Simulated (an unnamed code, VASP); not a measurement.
Sr: VASP beside the unnamed code

```
CELL_PARAMETERS angstrom
4.19545 0.00000 0.00000
-2.09772 3.63336 0.00000
0.00000 0.00000 6.87366
ATOMIC_POSITIONS crystal
Sr 0.33333 0.66667 0.25000
Sr 0.66667 0.33333 0.75000
```

Alike in both runs: functional PBEsol; k mesh 12 × 12 × 6; occupations gaussian, width 0.1 eV; no spin polarisation.

The unnamed code relaxed the structure, and its values are those at the end. VASP's run is a single point on that final structure, the one shown.

|  | VASP | unnamed code |
| --- | --- | --- |
| version | VASP 6.6.1 | unnamed code |
| potentials or method | VASP PAW PBE potentials, release 64 (Sr_sv) | scalar-relativistic, plane waves, PAW |
| plane-wave cutoff (eV) | 520 | 420 |
| valence electrons in the cell | 20 | 20 |

```tsv
	VASP	unnamed code	unnamed code less VASP
gap on the k mesh at the Fermi level (eV)	none	none	-
pressure (GPa)	0.0	0.0	-0.01
```

VASP's potentials were made for PBE, not for PBEsol. A gap of «none» marks a metal or a gap that the smearing closes.

How long it took:

- unnamed code: 16 s of wall time on 1 thread of an Intel Xeon Platinum 8488C (Sapphire Rapids), started by `dft run input.yaml --threads 1 --pin off --max-ram 2560MiB --backend cpu --events-out ev --progress --plain --runs-dir out`.

Each time is that of a single run on a shared host, so it is rough. The unnamed code's time covers its whole relaxation, of 4 steps. The unnamed code was a development build. These times show the scale of the cost.
